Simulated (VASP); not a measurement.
Wanted: the native input for a VASP 6.6.1 run.

| Property | Result |
| --- | --- |
| Task | single point |
| Functional | PBE |
| Dispersion | D3(BJ) |
| Potentials or basis | VASP PAW PBE potentials, release 64 (Ta_pv, O) |
| Cutoff | 520 eV |
| k mesh | 18 × 18 × 1 |
| Occupations | gaussian, width 0.1 eV |
| Spin | no spin polarisation |
| Dipole correction | yes |
| Further INCAR settings | ALGO = Normal; EDIFF = 1e-06; NBANDS = 18; NELMDL = -8 |

The structure of TaO2 lies in POSCAR:

```
TaO2
1.0
    3.0250000000      0.0000000000      0.0000000000
   -1.5125000000      2.6197268464      0.0000000000
    0.0000000000      0.0000000000     32.0000000000
Ta O
1 2
Direct
    0.0000000000      0.0000000000      0.5000000000
    0.3333333333      0.6666666667      0.5350468750
    0.3333333333      0.6666666667      0.4649531250
```

The input as run:

INCAR

```
ALGO = Normal
DIPOL = 0.5 0.5 0.500
EDIFF = 1E-6
ENCUT = 520
GGA = PE
GGA_COMPAT = False
IDIPOL = 3
ISIF = 2
ISMEAR = 0
IVDW = 12
LASPH = True
LCHARG = True
LDIPOL = True
LELF = True
LREAL = False
LVACPOTAV = True
LVHAR = True
LWAVE = False
NBANDS = 18
NELM = 120
NELMDL = -8
PREC = Accurate
SIGMA = 0.1
```

KPOINTS

```
k-points
0
Gamma
  18 18 1
```

Potentials or basis: VASP PAW PBE potentials, release 64 (Ta_pv, O).

Command:

```sh
$ cat potpaw_PBE.64/Ta_pv/POTCAR potpaw_PBE.64/O/POTCAR > POTCAR
$ mpirun -np 1 vasp_std > vasp.out
```

It gave:

```
Largest force                   : 1.555 eV/Å
Band gap on the k mesh          : zero (an odd number of electrons rules out a gap without spin polarisation)
Dispersion energy per atom      : -0.137 eV
Work function of the upper face : 6.50 eV
Work function of the lower face : 6.50 eV
```

Caveat: spin-orbit coupling is left out, which moves the levels of the heavy elements; an odd number of electrons without spin polarisation forces a metal; a magnetic or distorted state may lie lower.

Wall time 6.9 min on 1 thread of Intel Xeon 8259CL (shared host), peak memory 0.48 GiB.
